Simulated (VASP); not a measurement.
Here is a VASP 6.6.1 calculation.

The input INCAR:

```
SYSTEM = B2WN4
PREC = Accurate
ENCUT = 600
EDIFF = 1E-6
ISMEAR = -1
SIGMA = 0.03
LREAL = .False.
LASPH = .True.
NELM = 120
ALGO = Normal
ISIF = 2
LWAVE = .False.
LCHARG = .False.
GGA = PS
NBANDS = 29
GGA_COMPAT = .False.
```

Contents of KPOINTS:

```
regular mesh
0
Gamma
  8 8 8
  0 0 0
```

File POSCAR:

```
B2WN4
1.0
   -2.0372490963      2.0372490963      4.0968315277
    2.0372490963     -2.0372490963      4.0968315277
    2.0372490963      2.0372490963     -4.0968315277
B W N
2 1 4
Direct
    0.6017224718      0.6017224718      0.0000000000
    0.3982775282      0.3982775282      0.0000000000
    0.0000000000      0.0000000000      0.0000000000
    0.0000000000      0.5000000000      0.5000000000
    0.5000000000      0.0000000000      0.5000000000
    0.7639930535      0.7639930535      0.0000000000
    0.2360069465      0.2360069465      0.0000000000
```

Potentials or basis: VASP PAW PBE potentials, release 64 (B, W_sv, N).

Launch:

```console
$ cat potpaw_PBE.64/B/POTCAR potpaw_PBE.64/W_sv/POTCAR potpaw_PBE.64/N/POTCAR > POTCAR
$ mpirun -np 1 vasp_std > vasp.out
```

(1) Estimate the largest force.

(2) Estimate the pressure.

(3) Predict the band gap on the k mesh.

Results:

(1) 0.049 eV/Å.

(2) 0.4 GPa.

(3) zero (bands 20 and 21 overlap by 1.39 eV).

Caveat: the PAW data sets were made with another functional, which shifts forces and pressure a little; spin-orbit coupling is left out, which moves the levels of the heavy elements.

The PBEsol single point behind this (7 atoms in its input) took 3.1 min of wall time on one MPI rank of virtual AMD Turin. The host was shared with other jobs, which can slow a run.
